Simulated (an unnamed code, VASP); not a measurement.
## One calculation of As, two programs

```
CELL_PARAMETERS angstrom
3.57162 0.00000 0.00000
-1.78581 3.09312 0.00000
0.00000 0.00000 20.29512
ATOMIC_POSITIONS crystal
As 0.33333 0.66667 0.22173
As 0.66667 0.33333 0.29059
As 0.66667 0.50000 0.45171
As 0.00000 0.16667 0.52057
```

Alike in both runs: task single point; functional PBE; dispersion D3(BJ); k mesh 9 × 9 × 1; occupations gaussian, width 0.05 eV; no spin polarisation.

|  | VASP | unnamed code |
| --- | --- | --- |
| version | VASP 6.6.1 | unnamed code |
| potentials or method | VASP PAW PBE potentials, release 64 (As_d) | scalar-relativistic, plane waves, PAW |
| plane-wave cutoff (eV) | 400 | 420 |
| valence electrons in the cell | 60 | 60 |

VASP gave:

```
gap on the k mesh at the Fermi level (eV) : 0.79
least direct gap on the mesh (eV)         : 1.36
rms of the force components (eV/Å)        : 0.072
```

Question: Which values does the unnamed code return?

Answer: gap on the k mesh at the Fermi level (eV): 0.80; least direct gap on the mesh (eV): 1.37; rms of the force components (eV/Å): 0.078.

Atom by atom the forces differ by 0.014 eV/Å (rms over components).

How long it took:

|  | VASP | unnamed code |
| --- | --- | --- |
| wall time | not given | 4.5 s |
| run on | 1 core | 4 threads |
| processor | AMD EPYC 7R13 (Zen 3) | Intel Xeon 6975P-C (Granite Rapids) |
| launch command | `mpirun -np 1 vasp_std > vasp.out` | `dft run input.yaml --threads 4 --pin off --max-ram 12288MiB --backend cpu --events-out ev --progress --plain --runs-dir out` |

Each run was timed once on a shared host, so it is rough. A time includes anything else that the run computed. The unnamed code was a development build.
